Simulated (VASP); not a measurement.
# MgO (Cm) in VASP: single point with HSE06

Aim: the single point of MgO with HSE06.

All numbers are computed with VASP 6.6.1; they aren't measurements. Logs are shortened: lines on timing, memory, paths and dates and some standing lists are left out, and cuts for length are marked.

## 1. The cell of the first run

The typed cell holds 2 atoms: a = 2.977 Å, b = 2.977 Å, c = 2.977 Å, α = 60.00°, β = 60.00°, γ = 60.00°.

## 2. Single point, HSE06

POSCAR

```
MgO
1.0
    0.0000000000      2.1050000000      2.1050000000
    2.1050000000      0.0000000000      2.1050000000
    2.1050000000      2.1050000000      0.0000000000
Mg O
1 1
Direct
    0.0000000000      0.0000000000      0.0000000000
    0.5060000000      0.5000000000      0.4970000000
```

INCAR.step1

```
SYSTEM = MgO
  ALGO = Normal
  EDIFF = 1E-5
  ENCUT = 520
  GGA = PE
  GGA_COMPAT = .False.
  ISIF = 2
  ISMEAR = 0
  LASPH = .True.
  LREAL = .False.
  LWAVE = .True.
  NBANDS = 11
  NELM = 120
  PREC = Accurate
  SIGMA = 0.01
```

INCAR.step2

```
SYSTEM = MgO
  ALGO = Normal
  EDIFF = 1E-6
  ENCUT = 520
  GGA = PE
  GGA_COMPAT = .False.
  HFSCREEN = 0.2079
  ISIF = 2
  ISMEAR = 0
  ISTART = 1
  LASPH = .True.
  LCHARG = .True.
  LELF = .True.
  LHFCALC = .True.
  LREAL = .False.
  LVHAR = .True.
  LWAVE = .False.
  NBANDS = 11
  NELM = 120
  PREC = Accurate
  PRECFOCK = Normal
  SIGMA = 0.01
```

KPOINTS

```
k-points
0
Gamma
  4 4 4
  0 0 0
```

Potentials or basis: VASP PAW PBE potentials, release 64 (Mg, O).

On the command line:

```console
cat potpaw_PBE.64/Mg/POTCAR potpaw_PBE.64/O/POTCAR > POTCAR
cp INCAR.step1 INCAR
mpirun -np 1 vasp_std > vasp.out
cp INCAR.step2 INCAR
mpirun -np 1 vasp_std > vasp.out
```

OUTCAR:

```text
SYSTEM = MgO
   EDIFF = 1E-6
   ENCUT = 520
   GGA = PE
   HFSCREEN = 0.2079
   ISIF = 2
   ISMEAR = 0
   ISTART = 1
   LASPH = .True.
   LHFCALC = .True.
   LREAL = .False.
   NELM = 120
   PREC = Accurate
   PRECFOCK = Normal

 ion  position               nearest neighbor table
   1  0.000  0.000  0.000-   2 2.09   2 2.10   2 2.10   2 2.11   2 2.11   2 2.12
   2  0.506  0.500  0.497-   1 2.09   1 2.10   1 2.10   1 2.11   1 2.11   1 2.12

  LATTYP: Found a face centered cubic cell.
 ALAT       =     4.2100000000

  Lattice vectors:

 A1 = (   0.0000000000,   2.1050000000,   2.1050000000)
 A2 = (   2.1050000000,   0.0000000000,   2.1050000000)
 A3 = (   2.1050000000,   2.1050000000,   0.0000000000)

Analysis of symmetry for initial positions (statically):
=====================================================================
 Subroutine PRICEL returns:
 Original cell was already a primitive cell.

 Routine SETGRP: Setting up the symmetry group for a
 face centered cubic supercell.

 Subroutine GETGRP returns: Found  2 space group operations
 (whereof  2 operations were pure point group operations)
 out of a pool of 48 trial point group operations.

The static configuration has the point symmetry C_1h.

Analysis of symmetry for dynamics (positions and initial velocities):
=====================================================================
 Subroutine PRICEL returns:
 Original cell was already a primitive cell.

 Routine SETGRP: Setting up the symmetry group for a
 face centered cubic supercell.

 Subroutine GETGRP returns: Found  2 space group operations
 (whereof  2 operations were pure point group operations)
 out of a pool of 48 trial point group operations.

The dynamic configuration has the point symmetry C_1h.

 Subroutine INISYM returns: Found  2 space group operations
 (whereof  2 operations are pure point group operations),
 and found     1 'primitive' translations

----------------------------------------------------------------------------------------

                                     Primitive cell

  volume of cell :      18.6546

  direct lattice vectors                    reciprocal lattice vectors
     0.000000000  2.105000000  2.105000000    -0.237529691  0.237529691  0.237529691
     2.105000000  0.000000000  2.105000000     0.237529691 -0.237529691  0.237529691
     2.105000000  2.105000000  0.000000000     0.237529691  0.237529691 -0.237529691

  length of vectors
     2.976919549  2.976919549  2.976919549     0.411413493  0.411413493  0.411413493

  position of ions in fractional coordinates (direct lattice)
     0.000000000  0.000000000  0.000000000
     0.506000000  0.500000000  0.497000000

  ion indices of the primitive-cell ions
   primitive index   ion index
                 1           1
                 2           2

----------------------------------------------------------------------------------------

 KPOINTS: k-points

Automatic generation of k-mesh.
 Grid dimensions read from file:
 generate k-points for:    4    4    4

 Generating k-lattice:

  Cartesian coordinates                     Fractional coordinates (reciprocal lattice)
    -0.059382423  0.059382423  0.059382423     0.250000000  0.000000000  0.000000000
     0.059382423 -0.059382423  0.059382423     0.000000000  0.250000000  0.000000000
     0.059382423  0.059382423 -0.059382423     0.000000000  0.000000000  0.250000000

  Length of vectors
     0.102853373  0.102853373  0.102853373

  Shift w.r.t. Gamma in fractional coordinates (k-lattice)
     0.000000000  0.000000000  0.000000000

 Subroutine IBZKPT returns following result:
 ===========================================

 Found     24 irreducible k-points:

 Following reciprocal coordinates:
            Coordinates               Weight
  0.000000  0.000000  0.000000      1.000000
  0.250000  0.000000  0.000000      2.000000
  0.000000  0.250000  0.000000      2.000000
  0.000000  0.000000  0.250000      4.000000
  0.500000  0.000000  0.000000      1.000000
  0.000000  0.500000  0.000000      1.000000
[... 16 lines left out ...]
 -0.250000  0.500000  0.250000      4.000000
  0.250000 -0.250000  0.500000      2.000000
   k-points           NKPTS =     24   k-points in BZ     NKDIM =     64   number of bands    NBANDS=     11
   number of dos      NEDOS =    301   number of ions     NIONS =      2
   total plane-waves  NPLWV =  13824
   dimension x,y,z NGX =    24 NGY =   24 NGZ =   24
   dimension x,y,z NGXF=    48 NGYF=   48 NGZF=   48
   ions per type =               1   1
   NGX,Y,Z   is equivalent  to a cutoff of  13.40, 13.40, 13.40 a.u.
   NGXF,Y,Z  is equivalent  to a cutoff of  26.81, 26.81, 26.81 a.u.
 SYSTEM =  MgO
   PREC   = accura    normal or accurate (medium, high low for compatibility)
   ISTART =      1    job   : 0-new  1-cont  2-samecut
   ICHARG =      0    charge: 1-file 2-atom 10-const
   ISPIN  =      1    spin polarized calculation?
   LNONCOLLINEAR =      F non collinear calculations
   LSORBIT =      F    spin-orbit coupling
   LASPH  =      T    aspherical Exc in radial PAW
   ENCUT  =  520.0 eV  38.22 Ry    6.18 a.u.   5.54  5.54  5.54*2*pi/ulx,y,z
   NELM   =    120;   NELMIN=  2; NELMDL=  0     # of ELM steps
   EDIFF  = 0.1E-05   stopping-criterion for ELM
   LREAL  =      F    real-space projection
   EDIFFG = 0.1E-04   stopping-criterion for IOM
   NSW    =      0    number of steps for IOM
   IBRION =     -1    ionic relax: 0-MD 1-quasi-New 2-CG
   NFREE  =      0    steps in history (QN), initial steepest desc. (CG)
   ISIF   =      2    stress and relaxation
   ISYM   =      3    0-nonsym 1-usesym 2-fastsym
   POTIM  = 0.5000    time-step for ionic-motion
   TEBEG  =    0.0;   TEEND  =   0.0 temperature during run
   PSTRESS=    0.0 pullay stress
   NELECT =       8.0000    total number of electrons
   NUPDOWN=      -1.0000    fix difference up-down
   EMIN   =  10.00;   EMAX   =-10.00  energy-range for DOS
   EFERMI =   0.00;   METHOD = LEGACY
   ISMEAR =     0;   SIGMA  =   0.01  broadening in eV -4-tet -1-fermi 0-gaus
   EFERMI_NEDOS =   21; number of points for ismear=-14 and -15
   IALGO  =     38    algorithm
   IMIX   =      1    mixing-type and parameters
     AMIX     =   0.40;   BMIX     =  1.00
     AMIX_MAG =   1.60;   BMIX_MAG =  1.00
  volume/ion in A,a.u.               =       9.33        62.94
  Fermi-wavevector in a.u.,A,eV,Ry     =   1.234552  2.332965 20.736894  1.524119
  Thomas-Fermi vector in A             =   2.369237
   LORBIT       =      0    0 simple, 1 ext, 2 COOP (PROOUT), +10 PAW based schemes
   GGA     = PE    functional components
   LHFCALC =     T    Hartree Fock is set to
   PRECFOCK=normal    Normal, Fast or Accurate (Low or Medium for compatibility)
   ENCUT4O =  -1.0   cutoff for four orbital integrals eV
   NKREDX  =     1    reduce k-point grid by
   NKREDY  =     1    reduce k-point grid by
   NKREDZ  =     1    reduce k-point grid by
   AEXX    =    0.2500 exact exchange contribution
   HFSCREEN=    0.2079 screening length (either q_TF or 0.3 A-1)
   HFSCREENC=   0.2079 screening length for correlation (either q_TF or 0.3 A-1)
   ENCUTFOCK=  -1.0 apply spherical cutoff to Coloumb kernel
   IVDW    =     0    specifies the selected vdW correction
   LEPSILON=     F    determine dielectric tensor
   LRPA    =     F    only Hartree local field effects (RPA)
 non-spin polarized calculation
 Gauss-broadening in eV      SIGMA  =   0.01
  energy-cutoff  :      520.00
  volume of cell :       18.65
 maximum number of plane-waves:       531
 NGX is ok and might be reduce to    24

 number of electron       8.0000002 magnetization

 Free energy of the ion-electron system (eV)
  ---------------------------------------------------
  ext. energy  EPLUGINS =         0.00000000
  ---------------------------------------------------
  free energy    TOTEN  =       -14.20049539 eV

  energy without entropy =      -14.20049539  energy(sigma->0) =      -14.20049539

 E-fermi :   2.0562     XC(G=0):  -9.1003

 val. band max:        1.9559745821   @ k =   0.0000   0.0000   0.0000
 cond. band min:       8.4232857243   @ k =   0.0000   0.0000   0.0000
 fundamental gap:      6.4673111421
 Fermi energy:         2.0561881103

 k-point     1 :       0.0000    0.0000    0.0000
  band No.  band energies     occupation
      1     -16.8686      2.00000
      2       1.9554      2.00000
      3       1.9557      2.00000
      4       1.9560      2.00000
      5       8.4233      0.00000
      6      19.7140      0.00000
      7      19.7145      0.00000
      8      19.7156      0.00000
      9      23.6458      0.00000
     10      25.5798      0.00000
     11      25.5801      0.00000

 k-point     2 :       0.2500    0.0000    0.0000
  band No.  band energies     occupation
      1     -16.2494      2.00000
      2      -0.8453      2.00000
      3       1.5854      2.00000
      4       1.5857      2.00000
      5      10.8691      0.00000
      6      16.5173      0.00000
      7      20.6291      0.00000
      8      20.6296      0.00000
      9      24.2337      0.00000
     10      24.2341      0.00000
     11      26.1734      0.00000

 k-point     3 :       0.0000    0.2500    0.0000
  band No.  band energies     occupation
      1     -16.2494      2.00000
      2      -0.8456      2.00000
      3       1.5857      2.00000
      4       1.5861      2.00000
      5      10.8687      0.00000
      6      16.5163      0.00000
      7      20.6289      0.00000
      8      20.6296      0.00000
      9      24.2342      0.00000
     10      24.2352      0.00000
     11      26.1738      0.00000
[... 267 lines left out ...]
 k-point    23 :      -0.2500    0.5000    0.2500
  band No.  band energies     occupation
      1     -15.1877      2.00000
      2      -1.2112      2.00000
      3      -1.2110      2.00000
      4       0.0616      2.00000
      5      15.6207      0.00000
      6      15.6244      0.00000
      7      16.1683      0.00000
      8      19.5899      0.00000
      9      26.2002      0.00000
     10      26.2018      0.00000
     11      30.6638      0.00000

 k-point    24 :       0.2500   -0.2500    0.5000
  band No.  band energies     occupation
      1     -15.1877      2.00000
      2      -1.2112      2.00000
      3      -1.2111      2.00000
      4       0.0615      2.00000
      5      15.6234      0.00000
      6      15.6247      0.00000
      7      16.1643      0.00000
      8      19.5925      0.00000
      9      26.2000      0.00000
     10      26.2007      0.00000
     11      30.6625      0.00000

------------------------ aborting loop because EDIFF is reached ----------------------------------------

  FORCE on cell =-STRESS in cart. coord.  units (eV):
  Direction    XX          YY          ZZ          XY          YZ          ZX
  --------------------------------------------------------------------------------------
  -------------------------------------------------------------------------------------
  Total       -0.1520379     -0.1520379     -0.1469301      0.0002487     -0.0004937      0.0004938
  in kB      -13.0579827    -13.0579827    -12.6192982      0.0213561     -0.0424034      0.0424102
  external PRESSURE =     -12.9117545 kB  Pullay stress =       0.0000000 kB

 VOLUME and BASIS-vectors are now :
 -----------------------------------------------------------------------------
  energy-cutoff  :      520.00
  volume of cell :       18.65
      direct lattice vectors                 reciprocal lattice vectors
     0.000000000  2.105000000  2.105000000    -0.237529691  0.237529691  0.237529691
     2.105000000  0.000000000  2.105000000     0.237529691 -0.237529691  0.237529691
     2.105000000  2.105000000  0.000000000     0.237529691  0.237529691 -0.237529691

 POSITION                                       TOTAL-FORCE (eV/Angst)
 -----------------------------------------------------------------------------------
      0.00000      0.00000      0.00000        -0.034244      0.034244      0.068585
      2.09868      2.11132      2.11763         0.034244     -0.034244     -0.068585
 -----------------------------------------------------------------------------------
    total drift:                                0.000123     -0.000123     -0.000250

  FREE ENERGIE OF THE ION-ELECTRON SYSTEM (eV)
  ---------------------------------------------------
  free  energy   TOTEN  =       -14.2004953907 eV

  energy  without entropy=      -14.2004953907  energy(sigma->0) =      -14.20049539
```

Wall time 3.9 min (1 thread of Intel Xeon 8481C, shared host); peak memory 0.25 GiB.

Results:

| Quantity | Value |
| --- | --- |
| Free energy | -14.2005 eV |
| Pressure | -1.3 GPa |
| Largest force | 0.084 eV/Å |
| Band gap on the k mesh | 6.47 eV |

Forces in eV/Å, atoms in the order of the input:
```
Mg  -0.034  0.034  0.069
O    0.034 -0.034 -0.069
```

Caveat: the k points lie up to 0.65 Å⁻¹ apart; the PAW data sets were made with another functional, which shifts forces and pressure a little.
